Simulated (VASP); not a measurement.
# TiC (Fm-3m) in VASP: single point with LDA

Aim: the single point of TiC with LDA.

Everything below comes from runs of VASP 6.6.1. Logs are shortened: lines on timing, memory, paths and dates and some standing lists are left out, and cuts for length are marked.

## Step 1: The cell of the first run

Symmetry: Fm-3m, No. 225, cubic system. Conventional cell: a = 4.261 Å, b = 4.261 Å, c = 4.261 Å, α = 90.00°, β = 90.00°, γ = 90.00°. Within 2.8 Å of Ti (site symmetry m-3m) lie 6 C at 2.13 Å. C (site symmetry m-3m) has 6 Ti at 2.13 Å within 2.8 Å.

## Step 2: Single point, LDA

File INCAR:

```
SYSTEM = TiC
ALGO = Normal
EDIFF = 1E-6
ENCUT = 600
GGA = CA
GGA_COMPAT = .FALSE.
ISIF = 2
ISMEAR = 0
LASPH = .TRUE.
LCHARG = .FALSE.
LREAL = .FALSE.
LWAVE = .FALSE.
NBANDS = 15
NELM = 120
PREC = Accurate
SIGMA = 0.1
```

File KPOINTS:

```
k-points
0
G
  16 16 16
  0 0 0
```

File POSCAR:

```
TiC
1.0
    0.0000000000      2.1303901174      2.1303901174
    2.1303901174      0.0000000000      2.1303901174
    2.1303901174      2.1303901174      0.0000000000
Ti C
1 1
Direct
    0.0000000000      0.0000000000      0.0000000000
    0.5000000000      0.5000000000      0.5000000000
```

Potentials or basis: VASP PAW LDA potentials, release 64 (Ti_sv, C).

Started as:

```sh
cat potpaw_LDA.64/Ti_sv/POTCAR potpaw_LDA.64/C/POTCAR > POTCAR
mpirun -np 1 vasp_std > vasp.out
```

OUTCAR:

```text
SYSTEM = TiC
   EDIFF = 1E-6
   ENCUT = 600
   GGA = CA
   ISIF = 2
   ISMEAR = 0
   LASPH = .TRUE.
   LREAL = .FALSE.
   NELM = 120
   PREC = Accurate

 ion  position               nearest neighbor table
   1  0.000  0.000  0.000-   2 2.13   2 2.13   2 2.13   2 2.13   2 2.13   2 2.13
   2  0.500  0.500  0.500-   1 2.13   1 2.13   1 2.13   1 2.13   1 2.13   1 2.13

  LATTYP: Found a face centered cubic cell.
 ALAT       =     4.2607802348

  Lattice vectors:

 A1 = (   0.0000000000,   2.1303901174,   2.1303901174)
 A2 = (   2.1303901174,   0.0000000000,   2.1303901174)
 A3 = (   2.1303901174,   2.1303901174,   0.0000000000)

Analysis of symmetry for initial positions (statically):
=====================================================================
 Subroutine PRICEL returns:
 Original cell was already a primitive cell.

 Routine SETGRP: Setting up the symmetry group for a
 face centered cubic supercell.

 Subroutine GETGRP returns: Found 48 space group operations
 (whereof 48 operations were pure point group operations)
 out of a pool of 48 trial point group operations.

The static configuration has the point symmetry O_h .

Analysis of symmetry for dynamics (positions and initial velocities):
=====================================================================
 Subroutine PRICEL returns:
 Original cell was already a primitive cell.

 Routine SETGRP: Setting up the symmetry group for a
 face centered cubic supercell.

 Subroutine GETGRP returns: Found 48 space group operations
 (whereof 48 operations were pure point group operations)
 out of a pool of 48 trial point group operations.

The dynamic configuration has the point symmetry O_h .

 Subroutine INISYM returns: Found 48 space group operations
 (whereof 48 operations are pure point group operations),
 and found     1 'primitive' translations

----------------------------------------------------------------------------------------

                                     Primitive cell

  volume of cell :      19.3378

  direct lattice vectors                    reciprocal lattice vectors
     0.000000000  2.130390117  2.130390117    -0.234698798  0.234698798  0.234698798
     2.130390117  0.000000000  2.130390117     0.234698798 -0.234698798  0.234698798
     2.130390117  2.130390117  0.000000000     0.234698798  0.234698798 -0.234698798

  length of vectors
     3.012826597  3.012826597  3.012826597     0.406510243  0.406510243  0.406510243

  position of ions in fractional coordinates (direct lattice)
[... 83 lines left out ...]
   IBRION =     -1    ionic relax: 0-MD 1-quasi-New 2-CG
   NFREE  =      0    steps in history (QN), initial steepest desc. (CG)
   ISIF   =      2    stress and relaxation
   ISYM   =      2    0-nonsym 1-usesym 2-fastsym
   POTIM  = 0.5000    time-step for ionic-motion
   TEBEG  =    0.0;   TEEND  =   0.0 temperature during run
   PSTRESS=    0.0 pullay stress
   NELECT =      16.0000    total number of electrons
   NUPDOWN=      -1.0000    fix difference up-down
   EMIN   =  10.00;   EMAX   =-10.00  energy-range for DOS
   EFERMI =   0.00;   METHOD = LEGACY
   ISMEAR =     0;   SIGMA  =   0.10  broadening in eV -4-tet -1-fermi 0-gaus
   EFERMI_NEDOS =   21; number of points for ismear=-14 and -15
   IALGO  =     38    algorithm
   IMIX   =      4    mixing-type and parameters
     AMIX     =   0.40;   BMIX     =  1.00
     AMIX_MAG =   1.60;   BMIX_MAG =  1.00
  volume/ion in A,a.u.               =       9.67        65.25
  Fermi-wavevector in a.u.,A,eV,Ry     =   1.536900  2.904320 32.137811  2.362062
  Thomas-Fermi vector in A             =   2.643484
   LORBIT       =      0    0 simple, 1 ext, 2 COOP (PROOUT), +10 PAW based schemes
   GGA     = CA    functional components
   LHFCALC =     F    Hartree Fock is set to
   AEXX    =    0.0000 exact exchange contribution
   IVDW    =     0    specifies the selected vdW correction
   LEPSILON=     F    determine dielectric tensor
   LRPA    =     F    only Hartree local field effects (RPA)
 non-spin polarized calculation
 Gauss-broadening in eV      SIGMA  =   0.10
  energy-cutoff  :      600.00
  volume of cell :       19.34
 maximum number of plane-waves:       660
   NGX = 13   NGY = 13   NGZ = 13

 number of electron      16.0000003 magnetization

 Free energy of the ion-electron system (eV)
  ---------------------------------------------------
  ext. energy  EPLUGINS =         0.00000000
  ---------------------------------------------------
  free energy    TOTEN  =       -20.53986050 eV

  energy without entropy =      -20.53802339  energy(sigma->0) =      -20.53894195

 E-fermi :   9.8116     XC(G=0): -13.2319

 val. band max:        9.7950289594   @ k =   0.1250   0.0625   0.0000
 cond. band min:       9.8640272019   @ k =   0.5000   0.5000   0.0000
 fundamental gap:      0.0689982425
 Fermi energy:         9.8115904009

 k-point     1 :       0.0000    0.0000    0.0000
  band No.  band energies     occupation
      1     -45.9113      2.00000
      2     -22.2878      2.00000
      3     -22.2878      2.00000
      4     -22.2878      2.00000
      5      -2.6062      2.00000
      6      10.4744      0.00000
      7      10.4744      0.00000
      8      10.4744      0.00000
      9      11.5787      0.00000
     10      11.5787      0.00000
     11      11.5787      0.00000
     12      11.6459      0.00000
     13      11.6459      0.00000
     14      21.1763      0.00000
[... 401 lines left out ...]
      2     -22.3462      2.00000
      3     -22.3038      2.00000
      4     -22.2890      2.00000
      5      -2.3561      2.00000
      6       9.5793      1.99898
      7       9.7395      1.69228
      8       9.7879      1.26188
      9      10.5933      0.00000
     10      11.2496      0.00000
     11      12.1832      0.00000
     12      12.8193      0.00000
     13      13.7174      0.00000
     14      21.5499      0.00000
     15      24.2152      0.00000

 [... further k-points ...]
[... 5 lines left out ...]
  --------------------------------------------------------------------------------------
  -------------------------------------------------------------------------------------
  Total        0.0707286      0.0707286      0.0707286     -0.0000000      0.0000000     -0.0000000
  in kB        5.8600102      5.8600102      5.8600102     -0.0000000      0.0000000     -0.0000000
  external PRESSURE =       5.8600102 kB  Pullay stress =       0.0000000 kB

 VOLUME and BASIS-vectors are now :
 -----------------------------------------------------------------------------
  energy-cutoff  :      600.00
  volume of cell :       19.34
      direct lattice vectors                 reciprocal lattice vectors
     0.000000000  2.130390117  2.130390117    -0.234698798  0.234698798  0.234698798
     2.130390117  0.000000000  2.130390117     0.234698798 -0.234698798  0.234698798
     2.130390117  2.130390117  0.000000000     0.234698798  0.234698798 -0.234698798

 POSITION                                       TOTAL-FORCE (eV/Angst)
 -----------------------------------------------------------------------------------
      0.00000      0.00000      0.00000         0.000000      0.000000      0.000000
      2.13039      2.13039      2.13039        -0.000000     -0.000000     -0.000000
 -----------------------------------------------------------------------------------
    total drift:                                0.000000     -0.000000     -0.000000

  FREE ENERGIE OF THE ION-ELECTRON SYSTEM (eV)
  ---------------------------------------------------
  free  energy   TOTEN  =       -20.5398605044 eV

  energy  without entropy=      -20.5380233858  energy(sigma->0) =      -20.53894195
```

OSZICAR:

```text
N       E                     dE             d eps       ncg     rms          rms(c)
DAV:   1     0.123204533025E+03    0.12320E+03   -0.88208E+03  4358   0.141E+03
DAV:   2    -0.180604114597E+02   -0.14126E+03   -0.13221E+03  4665   0.353E+02
DAV:   3    -0.257087698375E+02   -0.76484E+01   -0.75236E+01  5633   0.792E+01
DAV:   4    -0.259692790387E+02   -0.26051E+00   -0.26031E+00  5435   0.133E+01
DAV:   5    -0.259761265620E+02   -0.68475E-02   -0.68465E-02  5676   0.184E+00    0.190E+01
DAV:   6    -0.211505046597E+02    0.48256E+01   -0.11503E+01  6262   0.566E+01    0.679E+00
DAV:   7    -0.205790575670E+02    0.57145E+00   -0.20206E+00  5117   0.205E+01    0.526E+00
DAV:   8    -0.205494275622E+02    0.29630E-01   -0.11606E-01  4951   0.374E+00    0.318E+00
DAV:   9    -0.205430870964E+02    0.63405E-02   -0.77550E-02  5726   0.326E+00    0.775E-01
DAV:  10    -0.205412584452E+02    0.18287E-02   -0.10075E-02  5792   0.143E+00    0.562E-01
DAV:  11    -0.205398995834E+02    0.13589E-02   -0.26285E-03  4966   0.727E-01    0.115E-01
DAV:  12    -0.205398704017E+02    0.29182E-04   -0.26850E-04  4952   0.180E-01    0.451E-02
DAV:  13    -0.205398607267E+02    0.96751E-05   -0.20123E-05  5449   0.399E-02    0.651E-03
DAV:  14    -0.205398605044E+02    0.22230E-06   -0.46044E-07  3515   0.611E-03
   1 F= -.20539861E+02 E0= -.20538942E+02  d E =-.183712E-02
```

Wall time 24 s (1 thread of Intel Xeon 8481C, shared host); peak memory 0.17 GiB.

What came out:

```
Free energy            : -20.5399 eV
Pressure               : 0.6 GPa
Band gap on the k mesh : zero (bands 8 and 9 overlap by 1.07 eV)
```

Levels at points of the mesh, in eV from the Fermi level:
```
           k point  band 4  band 5  band 6  band 7  band 8  band 9  band 10  band 11  band 12  band 13
(0.00, 0.00, 0.00)  -32.10  -12.42    0.66    0.66    0.66    1.77     1.77     1.77     1.83     1.83
(0.50, 0.00, 0.00)  -32.16   -8.64   -6.03   -3.04   -3.04    3.09     3.09     4.37     8.57     8.66
(0.50, 0.50, 0.00)  -32.31  -10.11   -3.38   -1.81    0.05    0.05     2.92     3.73     3.73     6.37
```

The gap in the log of VASP goes by the Fermi energy; the results here count the filled bands.